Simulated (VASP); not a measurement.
A run of VASP 6.6.1 is set up as follows.

File POSCAR:

```
PbS
1.0
    4.2489155439      0.0000000000      0.0000000000
    0.0000000000      4.2489155439      0.0000000000
    0.0000000000      0.0000000000      6.0088740516
Pb S
2 2
Direct
    0.0000000000      0.0000000000      0.0000000000
    0.5000000000      0.5000000000      0.5000000000
    0.5000000000      0.5000000000      0.0000000000
    0.0000000000      0.0000000000      0.5000000000
```

INCAR.step1

```
SYSTEM = PbS
ALGO = Normal
EDIFF = 1E-5
ENCUT = 550
GGA = PE
GGA_COMPAT = .False.
ISMEAR = 0
LASPH = .True.
LCHARG = .False.
LREAL = .False.
LWAVE = .True.
NBANDS = 28
NELM = 120
PREC = Accurate
SIGMA = 0.02
```

The input INCAR.step2:

```
SYSTEM = PbS
ALGO = Normal
EDIFF = 1E-6
ENCUT = 550
GGA_COMPAT = .False.
ISIF = 2
ISMEAR = 0
ISTART = 1
LASPH = .True.
LCHARG = .False.
LMIXTAU = .True.
LREAL = .False.
LWAVE = .False.
METAGGA = R2SCAN
NBANDS = 28
NELM = 120
PREC = Accurate
SIGMA = 0.02
```

The input KPOINTS:

```
k-points
0
Gamma
  8 8 6
  0 0 0
```

Potentials or basis: VASP PAW PBE potentials, release 64 (Pb_d, S).

Command:

```sh
$ cat potpaw_PBE.64/Pb_d/POTCAR potpaw_PBE.64/S/POTCAR > POTCAR
$ cp INCAR.step1 INCAR
$ mpirun -np 1 vasp_std > vasp.out
$ cp INCAR.step2 INCAR
$ mpirun -np 1 vasp_std > vasp.out
```

(1) What does it give for the pressure?

(2) Estimate the band gap on the k mesh.

Results:

(1) -1.0 GPa.

(2) 0.76 eV.

Caveat: the PAW data sets were made with another functional, which shifts forces and pressure a little; spin-orbit coupling is left out, which moves the levels of the heavy elements.

Run time: the r2SCAN single point behind this (4 atoms in its input) took 15 min (wall time) on one MPI rank of virtual AMD Turin. The host was shared with other jobs.
